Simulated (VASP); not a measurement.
# HfO2 (Fm-3m) in VASP: relaxation of cell and atoms with PBE

Aim: the relaxation of cell and atoms of HfO2 with PBE.

Program: VASP 6.6.1. These are calculated values, not measurements. Logs are shortened: lines on timing, memory, paths and dates and some standing lists are left out, and cuts for length are marked.

**1. The cell of the first run**

Symmetry: Fm-3m, No. 225, cubic system. Conventional cell: a = 5.097 Å, b = 5.097 Å, c = 5.097 Å, α = 90.00°, β = 90.00°, γ = 90.00°. Within 2.9 Å of Hf (site symmetry m-3m) lie 8 O at 2.21 Å. Within 2.9 Å of O (site symmetry -43m) lie 4 Hf at 2.21 Å and 6 O at 2.55 Å.

**2. Relaxation of cell and atoms, PBE**

File INCAR:

```
SYSTEM = HfO2
  ALGO = Normal
  EDIFF = 1E-7
  EDIFFG = -0.002
  ENCUT = 600
  GGA = PE
  GGA_COMPAT = .False.
  IBRION = 2
  ISIF = 3
  ISMEAR = 0
  LASPH = .True.
  LCHARG = .False.
  LREAL = .False.
  LWAVE = .False.
  NELM = 120
  NELMIN = 4
  NSW = 100
  PREC = Accurate
  SIGMA = 0.02
```

File KPOINTS:

```
k-points
0
Gamma
  8 8 8
  0 0 0
```

File POSCAR:

```
HfO2
1.0
    0.0000000000      2.5482641116      2.5482641116
    2.5482641116      0.0000000000      2.5482641116
    2.5482641116      2.5482641116      0.0000000000
Hf O
1 2
Direct
    0.0000000000      0.0000000000      0.0000000000
    0.2500000000      0.2500000000      0.2500000000
    0.7500000000      0.7500000000      0.7500000000
```

Potentials or basis: VASP PAW PBE potentials, release 64 (Hf_pv, O).

Run with:

```
$ cat potpaw_PBE.64/Hf_pv/POTCAR potpaw_PBE.64/O/POTCAR > POTCAR
$ mpirun -np 1 vasp_std > vasp.out
```

OUTCAR:

```text
SYSTEM = HfO2
   EDIFF = 1E-7
   EDIFFG = -0.002
   ENCUT = 600
   GGA = PE
   IBRION = 2
   ISIF = 3
   ISMEAR = 0
   LASPH = .True.
   LREAL = .False.
   NELM = 120
   NELMIN = 4
   NSW = 100
   PREC = Accurate

 ion  position               nearest neighbor table
   1  0.000  0.000  0.000-   3 2.21   3 2.21   3 2.21   2 2.21   3 2.21   2 2.21   2 2.21   2 2.21

   2  0.250  0.250  0.250-   1 2.21   1 2.21   1 2.21   1 2.21
   3  0.750  0.750  0.750-   1 2.21   1 2.21   1 2.21   1 2.21

  LATTYP: Found a face centered cubic cell.
 ALAT       =     5.0965282232

  Lattice vectors:

 A1 = (   0.0000000000,   2.5482641116,   2.5482641116)
 A2 = (   2.5482641116,   0.0000000000,   2.5482641116)
 A3 = (   2.5482641116,   2.5482641116,   0.0000000000)

Analysis of symmetry for initial positions (statically):
=====================================================================
 Subroutine PRICEL returns:
 Original cell was already a primitive cell.

 Routine SETGRP: Setting up the symmetry group for a
 face centered cubic supercell.

 Subroutine GETGRP returns: Found 48 space group operations
 (whereof 48 operations were pure point group operations)
 out of a pool of 48 trial point group operations.

The static configuration has the point symmetry O_h .

Analysis of symmetry for dynamics (positions and initial velocities):
=====================================================================
 Subroutine PRICEL returns:
 Original cell was already a primitive cell.

 Routine SETGRP: Setting up the symmetry group for a
 face centered cubic supercell.

 Subroutine GETGRP returns: Found 48 space group operations
 (whereof 48 operations were pure point group operations)
 out of a pool of 48 trial point group operations.

The dynamic configuration has the point symmetry O_h .

 Subroutine INISYM returns: Found 48 space group operations
 (whereof 48 operations are pure point group operations),
 and found     1 'primitive' translations

----------------------------------------------------------------------------------------

                                     Primitive cell

  volume of cell :      33.0951

  direct lattice vectors                    reciprocal lattice vectors
     0.000000000  2.548264112  2.548264112    -0.196212001  0.196212001  0.196212001
     2.548264112  0.000000000  2.548264112     0.196212001 -0.196212001  0.196212001
     2.548264112  2.548264112  0.000000000     0.196212001  0.196212001 -0.196212001

  length of vectors
     3.603789667  3.603789667  3.603789667     0.339849155  0.339849155  0.339849155

  position of ions in fractional coordinates (direct lattice)
     0.000000000  0.000000000  0.000000000
     0.250000000  0.250000000  0.250000000
     0.750000000  0.750000000  0.750000000

  ion indices of the primitive-cell ions
   primitive index   ion index
                 1           1
                 2           2
                 3           3

----------------------------------------------------------------------------------------

 KPOINTS: k-points

Automatic generation of k-mesh.
 Grid dimensions read from file:
 generate k-points for:    8    8    8

 Generating k-lattice:

  Cartesian coordinates                     Fractional coordinates (reciprocal lattice)
    -0.024526500  0.024526500  0.024526500     0.125000000  0.000000000  0.000000000
     0.024526500 -0.024526500  0.024526500     0.000000000  0.125000000  0.000000000
     0.024526500  0.024526500 -0.024526500     0.000000000  0.000000000  0.125000000

  Length of vectors
     0.042481144  0.042481144  0.042481144

  Shift w.r.t. Gamma in fractional coordinates (k-lattice)
     0.000000000  0.000000000  0.000000000

 Subroutine IBZKPT returns following result:
 ===========================================

 Found     29 irreducible k-points:

 Following reciprocal coordinates:
            Coordinates               Weight
  0.000000  0.000000  0.000000      1.000000
  0.125000  0.000000  0.000000      8.000000
  0.250000  0.000000  0.000000      8.000000
  0.375000  0.000000  0.000000      8.000000
  0.500000  0.000000  0.000000      4.000000
  0.125000  0.125000  0.000000      6.000000
[... 16 lines left out ...]
  0.500000  0.250000  0.125000     48.000000
 -0.375000  0.250000  0.125000     24.000000
 [... further k-points ...]
   k-points           NKPTS =     29   k-points in BZ     NKDIM =     29   number of bands    NBANDS=     15
   number of dos      NEDOS =    301   number of ions     NIONS =      3
   total plane-waves  NPLWV =  27000
   dimension x,y,z NGX =    30 NGY =   30 NGZ =   30
   dimension x,y,z NGXF=    60 NGYF=   60 NGZF=   60
   ions per type =               1   2
   NGX,Y,Z   is equivalent  to a cutoff of  13.84, 13.84, 13.84 a.u.
   NGXF,Y,Z  is equivalent  to a cutoff of  27.68, 27.68, 27.68 a.u.
 SYSTEM =  HfO2
   PREC   = accura    normal or accurate (medium, high low for compatibility)
   ISTART =      0    job   : 0-new  1-cont  2-samecut
   ICHARG =      2    charge: 1-file 2-atom 10-const
   ISPIN  =      1    spin polarized calculation?
   LNONCOLLINEAR =      F non collinear calculations
   LSORBIT =      F    spin-orbit coupling
   LASPH  =      T    aspherical Exc in radial PAW
   ENCUT  =  600.0 eV  44.10 Ry    6.64 a.u.   7.20  7.20  7.20*2*pi/ulx,y,z
   NELM   =    120;   NELMIN=  4; NELMDL= -5     # of ELM steps
   EDIFF  = 0.1E-06   stopping-criterion for ELM
   LREAL  =      F    real-space projection
   EDIFFG = -.2E-02   stopping-criterion for IOM
   NSW    =    100    number of steps for IOM
   IBRION =      2    ionic relax: 0-MD 1-quasi-New 2-CG
   NFREE  =      1    steps in history (QN), initial steepest desc. (CG)
   ISIF   =      3    stress and relaxation
   ISYM   =      2    0-nonsym 1-usesym 2-fastsym
   POTIM  = 0.5000    time-step for ionic-motion
   TEBEG  =    0.0;   TEEND  =   0.0 temperature during run
   PSTRESS=    0.0 pullay stress
   NELECT =      22.0000    total number of electrons
   NUPDOWN=      -1.0000    fix difference up-down
   EMIN   =  10.00;   EMAX   =-10.00  energy-range for DOS
   EFERMI =   0.00;   METHOD = LEGACY
   ISMEAR =     0;   SIGMA  =   0.02  broadening in eV -4-tet -1-fermi 0-gaus
   EFERMI_NEDOS =   21; number of points for ismear=-14 and -15
   IALGO  =     38    algorithm
   IMIX   =      4    mixing-type and parameters
     AMIX     =   0.40;   BMIX     =  1.00
     AMIX_MAG =   1.60;   BMIX_MAG =  1.00
  volume/ion in A,a.u.               =      11.03        74.45
  Fermi-wavevector in a.u.,A,eV,Ry     =   1.428767  2.699977 27.774579  2.041374
  Thomas-Fermi vector in A             =   2.548793
   LORBIT       =      0    0 simple, 1 ext, 2 COOP (PROOUT), +10 PAW based schemes
   GGA     = PE    functional components
   LHFCALC =     F    Hartree Fock is set to
   AEXX    =    0.0000 exact exchange contribution
   IVDW    =     0    specifies the selected vdW correction
   LEPSILON=     F    determine dielectric tensor
   LRPA    =     F    only Hartree local field effects (RPA)
 conjugate gradient relaxation of ions
 non-spin polarized calculation
 Gauss-broadening in eV      SIGMA  =   0.02
  energy-cutoff  :      600.00
  volume of cell :       33.10
 maximum number of plane-waves:      1124
 NGX is ok and might be reduce to    30
   NGX = 15   NGY = 15   NGZ = 15

--------------------------------------- Ionic step        1  -------------------------------------------

 number of electron      21.9999994 magnetization

 Free energy of the ion-electron system (eV)
  ---------------------------------------------------
  ext. energy  EPLUGINS =         0.00000000
  ---------------------------------------------------
  free energy    TOTEN  =       -30.24908447 eV

  energy without entropy =      -30.24908447  energy(sigma->0) =      -30.24908447

------------------------ aborting loop because EDIFF is reached ----------------------------------------

  FORCE on cell =-STRESS in cart. coord.  units (eV):
  Direction    XX          YY          ZZ          XY          YZ          ZX
  --------------------------------------------------------------------------------------
  -------------------------------------------------------------------------------------
  Total       -0.7693031     -0.7693031     -0.7693031     -0.0000000      0.0000000     -0.0000000
  in kB      -37.2430105    -37.2430105    -37.2430105     -0.0000000      0.0000000     -0.0000000
  external PRESSURE =     -37.2430105 kB  Pullay stress =       0.0000000 kB
[... 59 lines left out ...]
  energy  without entropy=      -30.2423501147  energy(sigma->0) =      -30.24235011

--------------------------------------- Ionic step        3  -------------------------------------------

 number of electron      21.9999997 magnetization

 Free energy of the ion-electron system (eV)
  ---------------------------------------------------
  ext. energy  EPLUGINS =         0.00000000
  ---------------------------------------------------
  free energy    TOTEN  =       -30.25500887 eV

  energy without entropy =      -30.25500887  energy(sigma->0) =      -30.25500887

 E-fermi :   4.4113     XC(G=0): -11.8358

 val. band max:        4.2731984640   @ k =   0.5000   0.5000   0.0000
 cond. band min:       8.0752237749   @ k =   0.5000   0.5000   0.0000
 fundamental gap:      3.8020253108
 Fermi energy:         4.4113090048

 k-point     1 :       0.0000    0.0000    0.0000
  band No.  band energies     occupation
      1     -25.4146      2.00000
      2     -25.4146      2.00000
      3     -25.4146      2.00000
      4     -14.4550      2.00000
      5     -11.4254      2.00000
      6      -1.0660      2.00000
      7      -1.0660      2.00000
      8      -1.0660      2.00000
      9       3.6669      2.00000
     10       3.6669      2.00000
     11       3.6669      2.00000
     12       8.1548      0.00000
     13       8.1548      0.00000
     14      10.1084      0.00000
     15      14.6901      0.00000
[... 397 lines left out ...]
 k-point    24 :      -0.3750    0.2500    0.1250
  band No.  band energies     occupation
      1     -25.7866      2.00000
      2     -25.5880      2.00000
      3     -25.4918      2.00000
      4     -12.8657      2.00000
      5     -12.3154      2.00000
      6      -0.5505      2.00000
      7      -0.2018      2.00000
      8       0.7598      2.00000
      9       2.0543      2.00000
     10       2.9215      2.00000
     11       3.0244      2.00000
     12       8.8772      0.00000
     13       9.2794      0.00000
     14      11.2690      0.00000
     15      12.3628      0.00000

 [... further k-points ...]
[... 5 lines left out ...]
  --------------------------------------------------------------------------------------
  -------------------------------------------------------------------------------------
  Total       -0.0034797     -0.0034797     -0.0034797     -0.0000000     -0.0000000      0.0000000
  in kB       -0.1710423     -0.1710423     -0.1710423     -0.0000000     -0.0000000      0.0000000
  external PRESSURE =      -0.1710423 kB  Pullay stress =       0.0000000 kB
[... 18 lines left out ...]
  FREE ENERGIE OF THE ION-ELECTRON SYSTEM (eV)
  ---------------------------------------------------
  free  energy   TOTEN  =       -30.2550088749 eV

  energy  without entropy=      -30.2550088749  energy(sigma->0) =      -30.25500887

 reached required accuracy - stopping structural energy minimisation
```

Wall time 73 s (1 thread of Intel Xeon 8481C, shared host); peak memory 0.18 GiB.

Results:

```yaml
Free_energy: -30.2550 eV
Relaxed_volume: 10.87 Å³/atom
Relaxed_cell: a = 3.586 Å, b = 3.586 Å, c = 3.586 Å, α = 60.00°, β = 60.00°, γ = 60.00°
Space_group_after_relaxing_to_0.1_Å: Fm-3m (No. 225)
Energy_gained_by_relaxing: 2.0 meV/atom
Ionic_steps: 3
Pressure_after_relaxing: 0.0 GPa
Band_gap_on_the_k_mesh: 3.80 eV
```

Step by step:
```tsv
step	energy change (eV)	largest force (eV/Å)	pressure (GPa)	volume (Å³)
1	0.0000	0.0000	-3.72	33.10
2	0.0067	0.0000	5.83	31.88
3	-0.0059	0.0000	-0.02	32.60
```

Final structure:
```xyz
3
Lattice="0.0000 2.5354 2.5354 2.5354 0.0000 2.5354 2.5354 2.5354 0.0000" Properties=species:S:1:pos:R:3 pbc="T T T"
Hf    0.0000    0.0000    0.0000
O     1.2677    1.2677    1.2677
O     3.8030    3.8030    3.8030
```

Levels at points of the mesh, in eV from the valence-band top:
| k point | band 7 | band 8 | band 9 | band 10 | band 11 | band 12 | band 13 | band 14 | band 15 |
| --- | --- | --- | --- | --- | --- | --- | --- | --- | --- |
| (0.00, 0.00, 0.00) | -5.34 | -5.34 | -0.61 | -0.61 | -0.61 | 3.88 | 3.88 | 5.84 | 10.42 |
| (0.50, 0.00, 0.00) | -4.30 | -3.04 | -2.73 | -1.83 | -1.83 | 4.61 | 4.61 | 6.98 | 9.07 |
| (0.50, 0.50, 0.00) | -3.46 | -3.46 | -1.53 | -1.53 | 0.00 | 3.80 | 5.50 | 6.63 | 8.16 |

Caveat: spin-orbit coupling is left out, which moves the levels of the heavy elements. A k mesh can miss the band edges.
